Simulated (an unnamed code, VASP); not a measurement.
## One calculation of BN, two programs

POSCAR

```
BN
1.0
    2.5064254183      0.0000000000      0.0000000000
   -1.2532127092      2.1706280850      0.0000000000
    0.0000000000      0.0000000000      6.6141241205
B N
2 2
Direct
    0.3333333333      0.6666666667      0.2500000000
    0.6666666667      0.3333333333      0.7500000000
    0.3333333333      0.6666666667      0.7500000000
    0.6666666667      0.3333333333      0.2500000000
```

File INCAR.step1:

```
SYSTEM = BN
PREC = Accurate
ENCUT = 520
EDIFF = 1E-5
ISMEAR = 0
SIGMA = 0.02
LREAL = .False.
LASPH = .True.
NELM = 80
ALGO = Normal
ISIF = 2
LWAVE = .True.
LCHARG = .False.
GGA = PE
NBANDS = 16
KPAR = 4
```

Contents of INCAR.step2:

```
SYSTEM = BN
PREC = Accurate
ENCUT = 520
EDIFF = 1E-7
ISMEAR = 0
SIGMA = 0.02
LREAL = .False.
LASPH = .True.
NELM = 80
ALGO = Normal
ISIF = 2
LWAVE = .False.
LCHARG = .False.
GGA = PE
LHFCALC = .True.
AEXX = 0.25
PRECFOCK = Normal
ISTART = 1
NBANDS = 16
KPAR = 4
```

KPOINTS

```
Automatic mesh
0
Gamma
  12 12 4
  0 0 0
```

Input for the unnamed code:

```yaml
crystal:
  lattice:
    - [2.5064254183, 0.0, 0.0]
    - [-1.2532127092, 2.170628085, 0.0]
    - [0.0, 0.0, 6.6141241205]
  atoms:
    - { symbol: B, position: [0.3333333333, 0.6666666667, 0.25] }
    - { symbol: B, position: [0.6666666667, 0.3333333333, 0.75] }
    - { symbol: "N", position: [0.3333333333, 0.6666666667, 0.75] }
    - { symbol: "N", position: [0.6666666667, 0.3333333333, 0.25] }
basis:
  ecutwfc: 420
kpoints:
  mp_grid: { grid: [12, 12, 4] }
hamiltonian:
  xc: pbe0
scf:
  occupations: { method: gaussian, width: 0.02 }
output:
  forces: true
  stress: true
  eigenvalues: true
  populations: true
  dos: { projected: true, de: 0.02 }
  bader: false
  write_density: true
  write_potential: true
  elf: true
  volumetric_format: npy
```

Alike in both runs: task single point; functional PBE0; k mesh 12 × 12 × 4; occupations gaussian, width 0.02 eV; no spin polarisation.

```csv
,VASP,unnamed code
version,VASP 6.6.1,unnamed code
potentials or method,"VASP PAW PBE potentials, release 64 (B, N)","scalar-relativistic, plane waves, PAW"
plane-wave cutoff (eV),520,420
valence electrons in the cell,16,16
```

The unnamed code gave:

* gap on the k mesh at the Fermi level (eV): 6.33
* least direct gap on the mesh (eV): 6.80
* pressure (GPa): -2.4
* traceless stress, the component that is largest in VASP (GPa): 4.76

Q: Estimate VASP's values.

A: gap on the k mesh at the Fermi level (eV): 6.32; least direct gap on the mesh (eV): 6.79; pressure (GPa): -2.2; traceless stress, the component that is largest in VASP (GPa): 4.37.

The unnamed code's warnings: stress exchange threshold loose, stress scf threshold loose.

How long it took:

|  | unnamed code | VASP |
| --- | --- | --- |
| wall time | 30 s | not given |
| run on | 2 threads | 4 cores (one MPI rank each) |
| processor | Arm Neoverse V2 | Intel Xeon Platinum 8488C (Sapphire Rapids) |
| launch command | `dft run input.yaml --threads 2 --pin off --max-ram 5120MiB --backend cpu --events-out ev --progress --plain --runs-dir out` | `mpirun -np 4 vasp_std > vasp.out` |

Each run was timed once on a host shared with other jobs, which can slow it. A time includes anything else that the run computed. The unnamed code was a development build. These times show the scale of the cost.
